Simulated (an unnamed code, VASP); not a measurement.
C in VASP and in the unnamed code

```
CELL_PARAMETERS angstrom
2.46572 0.00000 0.00000
-1.23286 2.13538 0.00000
0.00000 0.00000 17.50000
ATOMIC_POSITIONS crystal
C 0.33333 0.66667 0.25714
C 0.66667 0.33333 0.25714
C 0.33333 0.66667 0.43200
C 0.66667 0.33333 0.43200
```

Alike in both runs: task single point; functional PBE; dispersion D3(BJ); k mesh 15 × 15 × 1; occupations gaussian, width 0.1 eV; no spin polarisation.

|  | VASP | unnamed code |
| --- | --- | --- |
| version | VASP 6.6.1 | unnamed code |
| potentials or method | VASP PAW PBE potentials, release 64 (C) | scalar-relativistic, plane waves, PAW |
| plane-wave cutoff (eV) | 520 | 420 |
| valence electrons in the cell | 16 | 16 |

```csv
,VASP,unnamed code,unnamed code less VASP
gap on the k mesh at the Fermi level (eV),0.98,0.98,0.000
least direct gap on the mesh (eV),0.98,0.98,0.000
rms of the force components (eV/Å),0.125,0.125,-0.0001
```

Atom by atom the forces differ by 0.000 eV/Å (rms over components).

Time and hardware:

- unnamed code: 2.2 s of wall time on 4 threads of an Arm Neoverse N1, started by `dft run input.yaml --threads 4 --pin off --max-ram 12288MiB --backend cpu --events-out ev --progress --plain --runs-dir out`.

Each time is that of a single run on a shared host, so it is rough. A time includes anything else that the run computed. The unnamed code was a development build. These times show the scale of the cost.
